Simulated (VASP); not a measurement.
## HfO2: relaxation of cell and atoms with RPBE

Crystal: HfO2.

```
Hf O
1.0
     0.00000    2.55750    2.55750
     2.55750    0.00000    2.55750
     2.55750    2.55750    0.00000
Hf O
1 2
Direct
  0.00000 0.00000 0.00000
  0.25000 0.25000 0.25000
  0.75000 0.75000 0.75000
```

| Property | Result |
| --- | --- |
| Program | VASP 6.6.1 |
| Task | relaxation of cell and atoms |
| Functional | RPBE |
| Potentials or basis | VASP PAW PBE potentials, release 64 (Hf_pv, O) |
| Cutoff | 600 eV |
| k mesh | 6 × 6 × 6 |
| Occupations | gaussian, width 0.01 eV |
| Spin | no spin polarisation |
| Dipole correction | no |
| Further INCAR settings | ALGO = Normal; EDIFF = 1e-07; IBRION = 2; EDIFFG = -0.005; NSW = 80; ISIF = 3 |

The relaxed volume is 11.09 Å³/atom. The relaxed cell is a = 3.610 Å, b = 3.610 Å, c = 3.610 Å, α = 60.00°, β = 60.00°, γ = 60.00°. The space group after relaxing (to 0.1 Å) is Fm-3m (No. 225), the energy gained by relaxing is 0.3 meV/atom and the ionic steps are 3. The pressure after relaxing is 0.0 GPa and the band gap on the k mesh is 3.86 eV.

The path:
```
step  energy change (eV)  largest force (eV/Å)  pressure (GPa)  volume (Å³)
   1              0.0000                0.0000           -1.36        33.46
   2              0.0007                0.0000            1.90        33.00
   3             -0.0008                0.0000            0.01        33.26
```

Final structure:
```xyz
3
Lattice="0.0000 2.5525 2.5525 2.5525 0.0000 2.5525 2.5525 2.5525 0.0000" Properties=species:S:1:pos:R:3 pbc="T T T"
Hf    0.0000    0.0000    0.0000
O     1.2763    1.2763    1.2763
O     3.8288    3.8288    3.8288
```

Levels at points of the mesh, in eV from the valence-band top:
| k point | band 9 | band 10 | band 11 | band 12 | band 13 | band 14 |
| --- | --- | --- | --- | --- | --- | --- |
| (0.00, 0.00, 0.00) | -0.59 | -0.59 | -0.59 | 3.91 | 3.91 | 5.83 |
| (0.50, 0.00, 0.00) | -2.66 | -1.80 | -1.80 | 4.61 | 4.61 | 6.80 |
| (0.50, 0.50, 0.00) | -1.49 | -1.49 | 0.00 | 3.86 | 5.46 | 6.46 |

Run time: 37 s on 1 thread of Intel Xeon 8481C, on a shared host, peak memory 0.18 GiB.

Caveat: the PAW data sets were made with another functional, which shifts forces and pressure a little; spin-orbit coupling is left out, which moves the levels of the heavy elements. A hybrid or GW would open this gap; RPBE tends to underestimate it.
